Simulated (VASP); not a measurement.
# NiO2 (P-3m1) in VASP: a series of runs

NiO2 is run at these levels: PBEsol; tasks: single point.

Program: VASP 6.6.1. These are calculated values, not measurements. Logs are shortened: lines on timing, memory, paths and dates and some standing lists are left out, and cuts for length are marked.

**1. The cell of the first run**

It takes space group P-3m1 (No. 164, trigonal). The conventional cell has a = 2.842 Å, b = 2.842 Å, c = 4.772 Å, α = 90.00°, β = 90.00°, γ = 120.00°. Within 2.4 Å of Ni (site symmetry -3m) lie 6 O at 1.84 Å. Within 2.4 Å of O (site symmetry 3m) lie 3 Ni at 1.84 Å and 3 O at 2.34 Å.

**2. Single point, PBEsol**

INCAR

```
PREC = Accurate ; ENCUT = 700
EDIFF = 1E-6 ; ISMEAR = 0
SIGMA = 0.05 ; LREAL = False
LASPH = True ; NELM = 120
ALGO = Normal ; ISIF = 2
LWAVE = False ; LCHARG = False
GGA = PS ; NBANDS = 22
GGA_COMPAT = False
```

KPOINTS

```
Automatic mesh
0
Gamma
  12 12 6
```

POSCAR

```
NiO2
1.0
    2.8419904474      0.0000000000      0.0000000000
   -1.4209952237      2.4612359247      0.0000000000
    0.0000000000      0.0000000000      4.7717019612
Ni O
1 2
Direct
    0.0000000000      0.0000000000      0.5000000000
    0.6666666667      0.3333333333      0.6750910825
    0.3333333333      0.6666666667      0.3249089175
```

Potentials or basis: VASP PAW PBE potentials, release 64 (Ni_sv_GW, O).

Started as:

```console
$ cat potpaw_PBE.64/Ni_sv_GW/POTCAR potpaw_PBE.64/O/POTCAR > POTCAR
$ mpirun -np 1 vasp_std > vasp.out
```

OUTCAR:

```text
PREC = Accurate
   ENCUT = 700
   EDIFF = 1E-6
   ISMEAR = 0
   LREAL = False
   LASPH = True
   NELM = 120
   ISIF = 2
   GGA = PS

 ion  position               nearest neighbor table
   1  0.000  0.000  0.500-   2 1.84   3 1.84   3 1.84   2 1.84   2 1.84   3 1.84
   2  0.667  0.333  0.675-   1 1.84   1 1.84   1 1.84
   3  0.333  0.667  0.325-   1 1.84   1 1.84   1 1.84

  LATTYP: Found a hexagonal cell.
 ALAT       =     2.8419904474
 C/A-ratio  =     1.6790000000

  Lattice vectors:

 A1 = (   2.8419904474,   0.0000000000,   0.0000000000)
 A2 = (  -1.4209952237,   2.4612359247,   0.0000000000)
 A3 = (   0.0000000000,   0.0000000000,   4.7717019612)

Analysis of symmetry for initial positions (statically):
=====================================================================
 Subroutine PRICEL returns:
 Original cell was already a primitive cell.

 Routine SETGRP: Setting up the symmetry group for a
 hexagonal supercell.

 Subroutine GETGRP returns: Found 12 space group operations
 (whereof 12 operations were pure point group operations)
 out of a pool of 24 trial point group operations.

The static configuration has the point symmetry D_3d.

Analysis of symmetry for dynamics (positions and initial velocities):
=====================================================================
 Subroutine PRICEL returns:
 Original cell was already a primitive cell.

 Routine SETGRP: Setting up the symmetry group for a
 hexagonal supercell.

 Subroutine GETGRP returns: Found 12 space group operations
 (whereof 12 operations were pure point group operations)
 out of a pool of 24 trial point group operations.

The dynamic configuration has the point symmetry D_3d.

 Subroutine INISYM returns: Found 12 space group operations
 (whereof 12 operations are pure point group operations),
 and found     1 'primitive' translations

----------------------------------------------------------------------------------------

                                     Primitive cell

  volume of cell :      33.3771

  direct lattice vectors                    reciprocal lattice vectors
     2.841990447  0.000000000  0.000000000     0.351866067  0.203149968  0.000000000
    -1.420995224  2.461235925  0.000000000     0.000000000  0.406299937  0.000000000
     0.000000000  0.000000000  4.771701961     0.000000000  0.000000000  0.209568831

  length of vectors
     2.841990447  2.841990447  4.771701961     0.406299937  0.406299937  0.209568831

  position of ions in fractional coordinates (direct lattice)
     0.000000000  0.000000000  0.500000000
     0.666666667  0.333333333  0.675091083
     0.333333333  0.666666667  0.324908917

  ion indices of the primitive-cell ions
   primitive index   ion index
                 1           1
                 2           2
                 3           3

----------------------------------------------------------------------------------------

 KPOINTS: Automatic mesh

Automatic generation of k-mesh.
 Grid dimensions read from file:
 generate k-points for:   12   12    6

 Generating k-lattice:

  Cartesian coordinates                     Fractional coordinates (reciprocal lattice)
     0.029322172  0.016929164  0.000000000     0.083333333  0.000000000  0.000000000
     0.000000000  0.033858328  0.000000000     0.000000000  0.083333333  0.000000000
     0.000000000  0.000000000  0.034928138     0.000000000  0.000000000  0.166666667

  Length of vectors
     0.033858328  0.033858328  0.034928138

  Shift w.r.t. Gamma in fractional coordinates (k-lattice)
     0.000000000  0.000000000  0.000000000

 Subroutine IBZKPT returns following result:
 ===========================================

 Found    100 irreducible k-points:

 Following reciprocal coordinates:
            Coordinates               Weight
  0.000000  0.000000  0.000000      1.000000
  0.083333  0.000000  0.000000      6.000000
  0.166667  0.000000  0.000000      6.000000
  0.250000  0.000000  0.000000      6.000000
  0.333333  0.000000  0.000000      6.000000
  0.416667  0.000000  0.000000      6.000000
[... 16 lines left out ...]
  0.166667  0.000000  0.166667      6.000000
  0.000000  0.166667  0.166667      6.000000
 [... further k-points ...]
   k-points           NKPTS =    100   k-points in BZ     NKDIM =    100   number of bands    NBANDS=     22
   number of dos      NEDOS =    301   number of ions     NIONS =      3
   total plane-waves  NPLWV =  32928
   dimension x,y,z NGX =    28 NGY =   28 NGZ =   42
   dimension x,y,z NGXF=    56 NGYF=   56 NGZF=   84
   ions per type =               1   2
   NGX,Y,Z   is equivalent  to a cutoff of  16.38, 16.38, 14.63 a.u.
   NGXF,Y,Z  is equivalent  to a cutoff of  32.76, 32.76, 29.27 a.u.
 SYSTEM =  unknown system
   PREC   = accura    normal or accurate (medium, high low for compatibility)
   ISTART =      0    job   : 0-new  1-cont  2-samecut
   ICHARG =      2    charge: 1-file 2-atom 10-const
   ISPIN  =      1    spin polarized calculation?
   LNONCOLLINEAR =      F non collinear calculations
   LSORBIT =      F    spin-orbit coupling
   LASPH  =      T    aspherical Exc in radial PAW
   ENCUT  =  700.0 eV  51.45 Ry    7.17 a.u.   6.13  6.13 10.29*2*pi/ulx,y,z
   NELM   =    120;   NELMIN=  2; NELMDL= -5     # of ELM steps
   EDIFF  = 0.1E-05   stopping-criterion for ELM
   LREAL  =      F    real-space projection
   EDIFFG = 0.1E-04   stopping-criterion for IOM
   NSW    =      0    number of steps for IOM
   IBRION =     -1    ionic relax: 0-MD 1-quasi-New 2-CG
   NFREE  =      0    steps in history (QN), initial steepest desc. (CG)
   ISIF   =      2    stress and relaxation
   ISYM   =      2    0-nonsym 1-usesym 2-fastsym
   POTIM  = 0.5000    time-step for ionic-motion
   TEBEG  =    0.0;   TEEND  =   0.0 temperature during run
   PSTRESS=    0.0 pullay stress
   NELECT =      30.0000    total number of electrons
   NUPDOWN=      -1.0000    fix difference up-down
   EMIN   =  10.00;   EMAX   =-10.00  energy-range for DOS
   EFERMI =   0.00;   METHOD = LEGACY
   ISMEAR =     0;   SIGMA  =   0.05  broadening in eV -4-tet -1-fermi 0-gaus
   EFERMI_NEDOS =   21; number of points for ismear=-14 and -15
   IALGO  =     38    algorithm
   IMIX   =      4    mixing-type and parameters
     AMIX     =   0.40;   BMIX     =  1.00
     AMIX_MAG =   1.60;   BMIX_MAG =  1.00
  volume/ion in A,a.u.               =      11.13        75.08
  Fermi-wavevector in a.u.,A,eV,Ry     =   1.579909  2.985596 33.961690  2.496114
  Thomas-Fermi vector in A             =   2.680217
   LORBIT       =      0    0 simple, 1 ext, 2 COOP (PROOUT), +10 PAW based schemes
   GGA     = PS    functional components
   LHFCALC =     F    Hartree Fock is set to
   AEXX    =    0.0000 exact exchange contribution
   IVDW    =     0    specifies the selected vdW correction
   LEPSILON=     F    determine dielectric tensor
   LRPA    =     F    only Hartree local field effects (RPA)
 non-spin polarized calculation
 Gauss-broadening in eV      SIGMA  =   0.05
  energy-cutoff  :      700.00
  volume of cell :       33.38
 maximum number of plane-waves:      1422
 NGX is ok and might be reduce to    28
   NGX = 13   NGY = 13   NGZ = 21

 number of electron      30.0000002 magnetization

 Free energy of the ion-electron system (eV)
  ---------------------------------------------------
  ext. energy  EPLUGINS =         0.00000000
  ---------------------------------------------------
  free energy    TOTEN  =       -19.65972510 eV

  energy without entropy =      -19.65972510  energy(sigma->0) =      -19.65972510

 E-fermi :   2.2871     XC(G=0): -10.6294

 val. band max:        1.7588498195   @ k =   0.0833   0.0000   0.5000
 cond. band min:       2.6617382794   @ k =   0.3333   0.0000   0.3333
 fundamental gap:      0.9028884599
 Fermi energy:         2.2870770002

 k-point     1 :       0.0000    0.0000    0.0000
  band No.  band energies     occupation
      1    -102.3544      2.00000
      2     -63.0112      2.00000
      3     -63.0112      2.00000
      4     -62.5146      2.00000
      5     -18.4635      2.00000
      6     -15.3129      2.00000
[... 14 lines left out ...]
     21      20.6053      0.00000
     22      20.6053      0.00000

 k-point     2 :       0.0833    0.0000    0.0000
  band No.  band energies     occupation
      1    -102.3542      2.00000
      2     -63.0143      2.00000
      3     -63.0120      2.00000
      4     -62.5142      2.00000
      5     -18.3685      2.00000
      6     -15.3411      2.00000
[... 14 lines left out ...]
     21      19.9715      0.00000
     22      20.8693      0.00000

 k-point     3 :       0.1667    0.0000    0.0000
  band No.  band energies     occupation
      1    -102.3536      2.00000
      2     -63.0229      2.00000
      3     -63.0140      2.00000
      4     -62.5131      2.00000
      5     -18.0962      2.00000
      6     -15.4236      2.00000
[... 14 lines left out ...]
     21      18.7845      0.00000
     22      21.3670      0.00000

 k-point     4 :       0.2500    0.0000    0.0000
  band No.  band energies     occupation
      1    -102.3527      2.00000
      2     -63.0346      2.00000
      3     -63.0168      2.00000
      4     -62.5116      2.00000
      5     -17.6854      2.00000
      6     -15.5547      2.00000
[... 14 lines left out ...]
     21      17.7294      0.00000
     22      20.1028      0.00000

 k-point     5 :       0.3333    0.0000    0.0000
  band No.  band energies     occupation
      1    -102.3517      2.00000
      2     -63.0462      2.00000
      3     -63.0197      2.00000
      4     -62.5099      2.00000
      5     -17.2009      2.00000
      6     -15.7306      2.00000
[... 417 lines left out ...]
 k-point    22 :       0.0000    0.0833    0.1667
  band No.  band energies     occupation
      1    -102.3543      2.00000
      2     -63.0144      2.00000
      3     -63.0120      2.00000
      4     -62.5142      2.00000
      5     -18.3585      2.00000
      6     -15.3619      2.00000
[... 14 lines left out ...]
     21      19.9633      0.00000
     22      20.8758      0.00000

 k-point    23 :       0.1667    0.0000    0.1667
  band No.  band energies     occupation
      1    -102.3535      2.00000
      2     -63.0229      2.00000
      3     -63.0140      2.00000
      4     -62.5131      2.00000
      5     -18.0869      2.00000
      6     -15.4405      2.00000
[... 14 lines left out ...]
     21      18.8145      0.00000
     22      21.4634      0.00000

 k-point    24 :       0.0000    0.1667    0.1667
  band No.  band energies     occupation
      1    -102.3536      2.00000
      2     -63.0229      2.00000
      3     -63.0140      2.00000
      4     -62.5131      2.00000
      5     -18.0864      2.00000
      6     -15.4416      2.00000
[... 14 lines left out ...]
     21      18.7530      0.00000
     22      21.3154      0.00000

 [... further k-points ...]

------------------------ aborting loop because EDIFF is reached ----------------------------------------

  FORCE on cell =-STRESS in cart. coord.  units (eV):
  Direction    XX          YY          ZZ          XY          YZ          ZX
  --------------------------------------------------------------------------------------
  -------------------------------------------------------------------------------------
  Total        0.4065630      0.4065630      2.1735162      0.0000000     -0.0000000      0.0000000
  in kB       19.5159326     19.5159326    104.3336254      0.0000000     -0.0000000      0.0000000
  external PRESSURE =      47.7884969 kB  Pullay stress =       0.0000000 kB

 VOLUME and BASIS-vectors are now :
 -----------------------------------------------------------------------------
  energy-cutoff  :      700.00
  volume of cell :       33.38
      direct lattice vectors                 reciprocal lattice vectors
     2.841990447  0.000000000  0.000000000     0.351866067  0.203149968  0.000000000
    -1.420995224  2.461235925  0.000000000     0.000000000  0.406299937  0.000000000
     0.000000000  0.000000000  4.771701961     0.000000000  0.000000000  0.209568831

 POSITION                                       TOTAL-FORCE (eV/Angst)
 -----------------------------------------------------------------------------------
      0.00000      0.00000      2.38585        -0.000000      0.000000      0.000000
      1.42100      0.82041      3.22133        -0.000000      0.000000      1.395177
     -0.00000      1.64082      1.55037         0.000000     -0.000000     -1.395177
 -----------------------------------------------------------------------------------
    total drift:                               -0.000000     -0.000000      0.000000

  FREE ENERGIE OF THE ION-ELECTRON SYSTEM (eV)
  ---------------------------------------------------
  free  energy   TOTEN  =       -19.6597251029 eV

  energy  without entropy=      -19.6597251029  energy(sigma->0) =      -19.65972510
```

Run time: 98 s. Hardware: 1 thread of Intel Xeon Platinum 8488C (Sapphire Rapids), shared host; peak memory 0.27 GiB.

What came out:

```
Free energy            : -19.6597 eV
Pressure               : 4.8 GPa
Largest force          : 1.395 eV/Å
Band gap on the k mesh : 0.90 eV (least direct gap 1.35 eV)
```

Forces in eV/Å, atoms in the order of the input:
```
Ni   0.000  0.000  0.000
O    0.000  0.000  1.395
O    0.000  0.000 -1.395
```

Caveat: the stress differs along the axes, from 2 to 10 GPa; the PAW data sets were made with another functional, which shifts forces and pressure a little; the run has no spin polarisation. Spin polarisation is off, so any magnetic state and its effect on volume and gap are missing.

**3. Single point, PBEsol**

INCAR

```
SYSTEM = NiO2
PREC = Accurate ; ENCUT = 700
EDIFF = 1E-6 ; ISMEAR = 0
SIGMA = 0.05 ; LREAL = .FALSE.
LASPH = .TRUE. ; NELM = 120
ALGO = Normal ; ISIF = 2
LWAVE = .FALSE. ; LCHARG = .FALSE.
GGA = PS ; NBANDS = 22
GGA_COMPAT = .FALSE.
```

KPOINTS

```
regular mesh
0
G
  12 12 6
  0 0 0
```

POSCAR

```
NiO2
1.0
    2.8221285779      0.0000000000      0.0000000000
   -1.4110642890      2.4440350412      0.0000000000
    0.0000000000      0.0000000000      4.8391038725
Ni O
1 2
Direct
    0.0000000000      0.0000000000      0.5000000000
    0.6666666667      0.3333333333      0.7002287663
    0.3333333333      0.6666666667      0.2997712337
```

Potentials or basis: VASP PAW PBE potentials, release 64 (Ni_sv_GW, O).

Started as:

```console
$ cat potpaw_PBE.64/Ni_sv_GW/POTCAR potpaw_PBE.64/O/POTCAR > POTCAR
$ mpirun -np 1 vasp_std > vasp.out
```

It took 1.8 min on 1 thread of Intel Xeon Platinum 8488C (Sapphire Rapids), shared host; peak memory 0.26 GiB.

Results (log left out):

* Free energy: -19.7287 eV
* Pressure: -9.5 GPa
* Largest force: 0.902 eV/Å
* Band gap on the k mesh: 0.93 eV (least direct gap 1.12 eV)

Forces on the atoms (eV/Å):
```
Ni   0.000  0.000  0.000
O    0.000  0.000 -0.902
O    0.000  0.000  0.902
```

Stress tensor (GPa, compression positive):
```
-9.97  0.00  0.00
 0.00 -9.97  0.00
 0.00  0.00 -8.70
```

Levels at points of the mesh, in eV from the valence-band top:
```
           k point  band 13  band 14  band 15  band 16  band 17  band 18
(0.00, 0.00, 0.00)    -1.01    -0.81    -0.36     2.13     2.13     7.29
(0.50, 0.00, 0.00)    -1.59    -1.56    -0.94     1.54     2.06    12.09
(0.00, 0.00, 0.50)    -1.03    -1.03    -0.12     2.16     2.16     9.19
(0.50, 0.00, 0.50)    -1.58    -1.58    -1.00     1.54     2.01    11.54
```

Caveat: the cell stands under tension; the PAW data sets were made with another functional, which shifts forces and pressure a little; the run has no spin polarisation.

(Continued in part 2 of 2.)
